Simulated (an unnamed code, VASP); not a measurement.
**One calculation of PtSe2, two programs**

```
CELL_PARAMETERS angstrom
3.60596 0.00000 0.00000
-1.80298 3.12285 0.00000
0.00000 0.00000 5.64720
ATOMIC_POSITIONS crystal
Pt 0.00000 0.00000 0.00000
Se 0.66667 0.33333 0.76405
Se 0.33333 0.66667 0.23595
```

Change from the starting cell: equal strain along all axes, cell held, atoms relaxed: -3.0 %.

Alike in both runs: task relaxation of the atoms; functional r2SCAN; k mesh 12 × 12 × 6; occupations gaussian, width 0.02 eV; no spin polarisation.

|  | VASP | unnamed code |
| --- | --- | --- |
| version | VASP 6.6.1 | unnamed code |
| potentials or method | VASP PAW PBE potentials, release 64 (Pt, Se) | scalar-relativistic, plane waves, PAW |
| plane-wave cutoff (eV) | 520 | 500 |
| valence electrons in the cell | 22 | 50 |

VASP gave:

| Property | Result |
| --- | --- |
| gap on the k mesh at the Fermi level, each at its own relaxed structure (eV) | 0.42 |

Problem. Which values does the unnamed code return?

Solution. gap on the k mesh at the Fermi level, each at its own relaxed structure (eV): 0.44.

VASP's potentials were made for PBE, not for r2SCAN. VASP's potentials hold 22 valence electrons a cell and the unnamed code's 50, so a difference there can come from the potentials and not from the codes. The unnamed code's warnings: stress scf threshold loose.

Neither program's run includes spin-orbit coupling.

Run times:

- unnamed code: 99 s of wall time on 1 thread of an Arm Neoverse V2, started by `dft run input.yaml --threads 1 --pin off --max-ram 2560MiB --backend cpu --events-out ev --progress --plain --runs-dir out`.

Each run was timed once on a host shared with other jobs, which can slow it. The unnamed code's time covers its whole relaxation, of 4 steps. The unnamed code was a development build. These times show the scale of the cost.
